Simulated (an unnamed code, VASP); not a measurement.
# One calculation of Al2BP3, two programs

File INCAR:

```
SYSTEM = Al2BP3
PREC = Accurate ; ENCUT = 520
EDIFF = 1E-6 ; ISMEAR = 0
SIGMA = 0.1 ; LREAL = .False.
LASPH = .True. ; NELM = 80
ALGO = Normal ; ISIF = 2
LWAVE = .False. ; LCHARG = .False.
GGA = PE ; NBANDS = 21
```

Contents of KPOINTS:

```
regular mesh
0
Gamma
  6 6 2
  0 0 0
```

The input POSCAR:

```
Al2BP3
1.0
    3.6010285800      0.0000000000      0.0000000000
   -1.8005142900      3.1185822300      0.0000000000
    0.0000000000      0.0000000000      8.8206825800
Al B P
2 1 3
Direct
    0.3333333300      0.6666666700      0.6666666700
    0.6666666700      0.3333333300      0.3333333300
    0.0000000000      0.0000000000      0.0000000000
    0.3333333300      0.6666666700      0.9166666700
    0.6666666700      0.3333333300      0.5833333300
    0.0000000000      0.0000000000      0.2500000000
```

Input for the unnamed code:

```yaml
crystal:
  lattice:
    - [3.60102858, 0.0, 0.0]
    - [-1.80051429, 3.11858223, 0.0]
    - [0.0, 0.0, 8.82068258]
  atoms:
    - { symbol: Al, position: [0.33333333, 0.66666667, 0.66666667] }
    - { symbol: Al, position: [0.66666667, 0.33333333, 0.33333333] }
    - { symbol: B, position: [0.0, 0.0, 0.0] }
    - { symbol: P, position: [0.33333333, 0.66666667, 0.91666667] }
    - { symbol: P, position: [0.66666667, 0.33333333, 0.58333333] }
    - { symbol: P, position: [0.0, 0.0, 0.25] }
basis:
  ecutwfc: 420
kpoints:
  mp_grid: { grid: [6, 6, 2] }
hamiltonian:
  xc: pbe
scf:
  occupations: { method: gaussian, width: 0.1 }
  lower_state_search: "off"
output:
  forces: true
  stress: true
  eigenvalues: true
```

Alike in both runs: task single point; functional PBE; k mesh 6 × 6 × 2; occupations gaussian, width 0.1 eV; no spin polarisation.

|  | VASP | unnamed code |
| --- | --- | --- |
| version | VASP 6.6.1 | unnamed code |
| potentials or method | VASP PAW PBE potentials, release 64 (Al, B, P) | scalar-relativistic, plane waves, PAW |
| plane-wave cutoff (eV) | 520 | 420 |
| valence electrons in the cell | 24 | 24 |

VASP gave:

* gap on the k mesh at the Fermi level (eV): 1.24
* least direct gap on the mesh (eV): 2.28
* pressure (GPa): 12.0
* rms of the force components (eV/Å): 1.178

**Question.** Estimate the unnamed code's values.

**Answer.** gap on the k mesh at the Fermi level (eV): 1.25; least direct gap on the mesh (eV): 2.28; pressure (GPa): 12.1; rms of the force components (eV/Å): 1.180.

Atom by atom the forces differ by 0.003 eV/Å (rms over components). The functional is the same, so the differences come from potentials, cutoffs and numerics.

Cost of the runs:

- unnamed code: 2.2 s of wall time on 1 thread of an Arm Neoverse V2, started by `dft run input.yaml --threads 1 --pin off --max-ram 2560MiB --backend cpu --events-out ev --progress --plain --runs-dir out`.

Each time is that of a single run on a shared host, so it is rough. A run may also have computed things that aren't shown. The unnamed code was a development build. These times show the scale of the cost.
